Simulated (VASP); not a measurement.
Write the native input for VASP 6.6.1 that does the following.

| Item | Value |
| --- | --- |
| Task | single point |
| Functional | PBE |
| Potentials or basis | VASP PAW PBE potentials, release 64 (Ac, Cl) |
| Cutoff | 520 eV |
| k mesh | 6 × 6 × 6 |
| Occupations | gaussian, width 0.05 eV |
| Spin | no spin polarisation |
| Dipole correction | no |
| Further INCAR settings | ALGO = Normal; EDIFF = 1e-06; NBANDS = 20 |

The structure of AcCl2 lies in POSCAR:

```
AcCl2
1.0
    2.2402967037      1.2934359050      6.7732606834
   -2.2402967037      1.2934359050      6.7732606834
    0.0000000000     -2.5868718099      6.7732606834
Ac Cl
1 2
Direct
    0.0000000000      0.0000000000      0.0000000000
    0.2520000000      0.2520000000      0.2520000000
    0.7480000000      0.7480000000      0.7480000000
```

The input as run:

INCAR

```
SYSTEM = AcCl2
ALGO = Normal
EDIFF = 1E-6
ENCUT = 520
GGA = PE
ISIF = 2
ISMEAR = 0
LASPH = .TRUE.
LCHARG = .TRUE.
LELF = .TRUE.
LREAL = .FALSE.
LVHAR = .TRUE.
LWAVE = .FALSE.
NBANDS = 20
NELM = 100
PREC = Accurate
SIGMA = 0.05
```

KPOINTS

```
k-points
0
G
  6 6 6
  0 0 0
```

Potentials or basis: VASP PAW PBE potentials, release 64 (Ac, Cl).

Launch:

```sh
$ cat potpaw_PBE.64/Ac/POTCAR potpaw_PBE.64/Cl/POTCAR > POTCAR
$ mpirun -np 1 vasp_std > vasp.out
```

Results of the run:

```json
{
 "Pressure": "-2.5 GPa",
 "Largest force": "0.098 eV/Å",
 "Band gap on the k mesh": "zero (an odd number of electrons rules out a gap without spin polarisation)"
}
```

Caveat: spin-orbit coupling is left out, which moves the levels of the heavy elements; an odd number of electrons without spin polarisation forces a metal; a magnetic or distorted state may lie lower.

It took 2.1 min on 1 thread of AMD EPYC 9R45 (Zen 5), with other jobs on the host, peak memory 0.4 GiB.
